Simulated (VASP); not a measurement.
# Li (Fm-3m) in VASP: further runs, part 2 of 2

VASP 6.6.1. The steps go on from the part before.

## Step 3: Relaxation of cell and atoms, LDA

This run uses another cell than the first one, of 19.02 Å³/atom.

Contents of INCAR:

```
PREC = Accurate
ENCUT = 750
EDIFF = 1E-7
ISMEAR = -1
SIGMA = 0.1
LREAL = False
LASPH = True
NELM = 120
ALGO = Normal
ISIF = 3
LWAVE = False
LCHARG = False
GGA = CA
IBRION = 2
NSW = 60
EDIFFG = -0.005
GGA_COMPAT = False
NELMIN = 4
```

Contents of KPOINTS:

```
Automatic mesh
0
Gamma
  16 16 16
```

Contents of POSCAR:

```
Li
1.0
    0.0000000000      2.1187289165      2.1187289165
    2.1187289165      0.0000000000      2.1187289165
    2.1187289165      2.1187289165      0.0000000000
Li
1
Direct
    0.0000000000      0.0000000000      0.0000000000
```

Potentials or basis: VASP PAW LDA potentials, release 64 (Li_sv).

Launch:

```console
$ cat potpaw_LDA.64/Li_sv/POTCAR > POTCAR
$ mpirun -np 1 vasp_std > vasp.out
```

OUTCAR:

```text
PREC = Accurate
   ENCUT = 750
   EDIFF = 1E-7
   ISMEAR = -1
   LREAL = False
   LASPH = True
   NELM = 120
   ISIF = 3
   GGA = CA
   IBRION = 2
   NSW = 60
   EDIFFG = -0.005
   NELMIN = 4

 ion  position               nearest neighbor table
   1  0.000  0.000  0.000-

  LATTYP: Found a face centered cubic cell.
 ALAT       =     4.2374578330

  Lattice vectors:

 A1 = (   0.0000000000,   2.1187289165,   2.1187289165)
 A2 = (   2.1187289165,   0.0000000000,   2.1187289165)
 A3 = (   2.1187289165,   2.1187289165,   0.0000000000)

Analysis of symmetry for initial positions (statically):
=====================================================================
 Subroutine PRICEL returns:
 Original cell was already a primitive cell.

 Routine SETGRP: Setting up the symmetry group for a
 face centered cubic supercell.

 Subroutine GETGRP returns: Found 48 space group operations
 (whereof 48 operations were pure point group operations)
 out of a pool of 48 trial point group operations.

The static configuration has the point symmetry O_h .

Analysis of symmetry for dynamics (positions and initial velocities):
=====================================================================
 Subroutine PRICEL returns:
 Original cell was already a primitive cell.

 Routine SETGRP: Setting up the symmetry group for a
 face centered cubic supercell.

 Subroutine GETGRP returns: Found 48 space group operations
 (whereof 48 operations were pure point group operations)
 out of a pool of 48 trial point group operations.

The dynamic configuration has the point symmetry O_h .

 Subroutine INISYM returns: Found 48 space group operations
 (whereof 48 operations are pure point group operations),
 and found     1 'primitive' translations

----------------------------------------------------------------------------------------

                                     Primitive cell

  volume of cell :      19.0220

  direct lattice vectors                    reciprocal lattice vectors
     0.000000000  2.118728916  2.118728916    -0.235990549  0.235990549  0.235990549
     2.118728916  0.000000000  2.118728916     0.235990549 -0.235990549  0.235990549
     2.118728916  2.118728916  0.000000000     0.235990549  0.235990549 -0.235990549

  length of vectors
     2.996335169  2.996335169  2.996335169     0.408747621  0.408747621  0.408747621

  position of ions in fractional coordinates (direct lattice)
     0.000000000  0.000000000  0.000000000

  ion indices of the primitive-cell ions
   primitive index   ion index
                 1           1

----------------------------------------------------------------------------------------

 KPOINTS: Automatic mesh

Automatic generation of k-mesh.
 Grid dimensions read from file:
 generate k-points for:   16   16   16

 Generating k-lattice:

  Cartesian coordinates                     Fractional coordinates (reciprocal lattice)
    -0.014749409  0.014749409  0.014749409     0.062500000  0.000000000  0.000000000
[... 38 lines left out ...]
 -0.125000  0.062500  0.000000     24.000000
 -0.062500  0.062500  0.000000     12.000000
 [... further k-points ...]
   k-points           NKPTS =    145   k-points in BZ     NKDIM =    145   number of bands    NBANDS=      5
   number of dos      NEDOS =    301   number of ions     NIONS =      1
   total plane-waves  NPLWV =  21952
   dimension x,y,z NGX =    28 NGY =   28 NGZ =   28
   dimension x,y,z NGXF=    56 NGYF=   56 NGZF=   56
   ions per type =               1
   NGX,Y,Z   is equivalent  to a cutoff of  15.54, 15.54, 15.54 a.u.
   NGXF,Y,Z  is equivalent  to a cutoff of  31.07, 31.07, 31.07 a.u.
 SYSTEM =  unknown system
   PREC   = accura    normal or accurate (medium, high low for compatibility)
   ISTART =      0    job   : 0-new  1-cont  2-samecut
   ICHARG =      2    charge: 1-file 2-atom 10-const
   ISPIN  =      1    spin polarized calculation?
   LNONCOLLINEAR =      F non collinear calculations
   LSORBIT =      F    spin-orbit coupling
   LASPH  =      T    aspherical Exc in radial PAW
   ENCUT  =  750.0 eV  55.12 Ry    7.42 a.u.   6.69  6.69  6.69*2*pi/ulx,y,z
   NELM   =    120;   NELMIN=  4; NELMDL= -5     # of ELM steps
   EDIFF  = 0.1E-06   stopping-criterion for ELM
   LREAL  =      F    real-space projection
   EDIFFG = -.5E-02   stopping-criterion for IOM
   NSW    =     60    number of steps for IOM
   IBRION =      2    ionic relax: 0-MD 1-quasi-New 2-CG
   NFREE  =      1    steps in history (QN), initial steepest desc. (CG)
   ISIF   =      3    stress and relaxation
   ISYM   =      2    0-nonsym 1-usesym 2-fastsym
   POTIM  = 0.5000    time-step for ionic-motion
   TEBEG  =    0.0;   TEEND  =   0.0 temperature during run
   PSTRESS=    0.0 pullay stress
   NELECT =       3.0000    total number of electrons
   NUPDOWN=      -1.0000    fix difference up-down
   EMIN   =  10.00;   EMAX   =-10.00  energy-range for DOS
   EFERMI =   0.00;   METHOD = LEGACY
   ISMEAR =    -1;   SIGMA  =   0.10  broadening in eV -4-tet -1-fermi 0-gaus
   EFERMI_NEDOS =   21; number of points for ismear=-14 and -15
   IALGO  =     38    algorithm
   IMIX   =      4    mixing-type and parameters
     AMIX     =   0.40;   BMIX     =  1.00
     AMIX_MAG =   1.60;   BMIX_MAG =  1.00
  volume/ion in A,a.u.               =      19.02       128.37
  Fermi-wavevector in a.u.,A,eV,Ry     =   0.884497  1.671458 10.644321  0.782336
  Thomas-Fermi vector in A             =   2.005405
   LORBIT       =      0    0 simple, 1 ext, 2 COOP (PROOUT), +10 PAW based schemes
   GGA     = CA    functional components
   LHFCALC =     F    Hartree Fock is set to
   AEXX    =    0.0000 exact exchange contribution
   IVDW    =     0    specifies the selected vdW correction
   LEPSILON=     F    determine dielectric tensor
   LRPA    =     F    only Hartree local field effects (RPA)
 conjugate gradient relaxation of ions
 non-spin polarized calculation
  energy-cutoff  :      750.00
  volume of cell :       19.02
 maximum number of plane-waves:       905
   NGX = 13   NGY = 13   NGZ = 13

--------------------------------------- Ionic step        1  -------------------------------------------

 number of electron       3.0000002 magnetization

 Free energy of the ion-electron system (eV)
  ---------------------------------------------------
  ext. energy  EPLUGINS =         0.00000000
  ---------------------------------------------------
  free energy    TOTEN  =        -2.05587105 eV

  energy without entropy =       -2.04121278  energy(sigma->0) =       -2.04854191

------------------------ aborting loop because EDIFF is reached ----------------------------------------

  FORCE on cell =-STRESS in cart. coord.  units (eV):
  Direction    XX          YY          ZZ          XY          YZ          ZX
  --------------------------------------------------------------------------------------
  -------------------------------------------------------------------------------------
  Total       -0.0241027     -0.0241027     -0.0241027      0.0000000      0.0000000     -0.0000000
  in kB       -2.0301109     -2.0301109     -2.0301109      0.0000000      0.0000000     -0.0000000
  external PRESSURE =      -2.0301109 kB  Pullay stress =       0.0000000 kB
[... 92 lines left out ...]
--------------------------------------- Ionic step        4  -------------------------------------------

 number of electron       3.0000002 magnetization

 Free energy of the ion-electron system (eV)
  ---------------------------------------------------
  ext. energy  EPLUGINS =         0.00000000
  ---------------------------------------------------
  free energy    TOTEN  =        -2.05602910 eV

  energy without entropy =       -2.04144724  energy(sigma->0) =       -2.04873817

 E-fermi :   0.8140     XC(G=0):  -7.3397

 val. band max:        0.8005996514   @ k =   0.5000   0.0625   0.0000
 cond. band min:       0.8465399547   @ k =   0.4375   0.3125   0.0000
 fundamental gap:      0.0459403033
 Fermi energy:         0.8139743675

 k-point     1 :       0.0000    0.0000    0.0000
  band No.  band energies     occupation
      1     -44.6730      2.00000
      2      -2.7760      2.00000
      3      15.7229      0.00000
      4      15.7229      0.00000
      5      15.7229      0.00000
[... 177 lines left out ...]
 k-point    24 :      -0.0625    0.0625    0.0000
  band No.  band energies     occupation
      1     -44.6703      2.00000
      2      -2.5882      2.00000
      3      14.2721      0.00000
      4      14.5231      0.00000
      5      15.7912      0.00000

 [... further k-points ...]

------------------------ aborting loop because EDIFF is reached ----------------------------------------

  FORCE on cell =-STRESS in cart. coord.  units (eV):
  Direction    XX          YY          ZZ          XY          YZ          ZX
  --------------------------------------------------------------------------------------
  -------------------------------------------------------------------------------------
  Total        0.0003744      0.0003744      0.0003744      0.0000000     -0.0000000     -0.0000000
  in kB        0.0319494      0.0319494      0.0319494      0.0000000     -0.0000000     -0.0000000
  external PRESSURE =       0.0319494 kB  Pullay stress =       0.0000000 kB
[... 16 lines left out ...]
  FREE ENERGIE OF THE ION-ELECTRON SYSTEM (eV)
  ---------------------------------------------------
  free  energy   TOTEN  =        -2.0560291042 eV

  energy  without entropy=       -2.0414472393  energy(sigma->0) =       -2.04873817

 reached required accuracy - stopping structural energy minimisation
```

OSZICAR:

```text
N       E                     dE             d eps       ncg     rms          rms(c)
DAV:   1     0.111691487782E+01    0.11169E+01   -0.89108E+02  1450   0.524E+02
DAV:   2    -0.180559603292E+01   -0.29225E+01   -0.27365E+01  2000   0.638E+01
[... 23 lines left out ...]
   3 F= -.20560200E+01 E0= -.20487198E+01  d E =-.148962E-03
       N       E                     dE             d eps       ncg     rms          rms(c)
DAV:   1    -0.205604417552E+01   -0.24168E-04   -0.76924E-04  1945   0.313E-01    0.554E-02
DAV:   2    -0.205604173571E+01    0.24398E-05   -0.15675E-04  1845   0.121E-01    0.393E-02
DAV:   3    -0.205603279376E+01    0.89420E-05   -0.52994E-05  2750   0.517E-02    0.212E-02
DAV:   4    -0.205602902577E+01    0.37680E-05   -0.50383E-06  2580   0.213E-02    0.185E-03
DAV:   5    -0.205602910418E+01   -0.78416E-07   -0.71239E-07  1395   0.797E-03
   4 F= -.20560291E+01 E0= -.20487382E+01  d E =-.158058E-03
```

CONTCAR:

```text
Li
   1.00000000000000
     0.0000000000000000    2.1094836959173748    2.1094836959173748
     2.1094836959173748   -0.0000000000000000    2.1094836959173748
     2.1094836959173748    2.1094836959173748    0.0000000000000000
  Li
     1
Direct
     0.0000000000000000    0.0000000000000000    0.0000000000000000

  0.00000000E+00  0.00000000E+00  0.00000000E+00
```

Run time: 46 s. Hardware: 1 thread of Intel Xeon 8481C, shared host; peak memory 0.14 GiB.

Results:

```yaml
Free_energy: -2.0560 eV
Relaxed_volume: 18.77 Å³/atom
Relaxed_cell: a = 2.983 Å, b = 2.983 Å, c = 2.983 Å, α = 60.00°, β = 60.00°, γ = 60.00°
Space_group_after_relaxing_to_0.1_Å: Fm-3m (No. 225)
Energy_gained_by_relaxing: 0.2 meV/atom
Ionic_steps: 4
Pressure_after_relaxing: 0.0 GPa
Band_gap_on_the_k_mesh: zero (an odd number of electrons rules out a gap without spin polarisation)
```

The path:
```csv
step,energy change (eV),largest force (eV/Å),pressure (GPa),volume (Å³)
1,0.0000,0.0000,-0.20,19.02
2,-0.0001,0.0000,-0.15,18.96
3,-0.0001,0.0000,-0.05,18.83
4,-0.0002,0.0000,0.00,18.77
```

Final structure:
```cif
data_structure
_symmetry_space_group_name_H-M 'P 1'
_symmetry_Int_Tables_number 1
_cell_length_a 2.9833
_cell_length_b 2.9833
_cell_length_c 2.9833
_cell_angle_alpha 60.000
_cell_angle_beta 60.000
_cell_angle_gamma 60.000
_cell_volume 18.77
loop_
_atom_site_label
_atom_site_type_symbol
_atom_site_fract_x
_atom_site_fract_y
_atom_site_fract_z
_atom_site_occupancy
Li1 Li 0.00000 0.00000 0.00000 1
```

The gap in the log of VASP goes by the Fermi energy; the results here count the filled bands.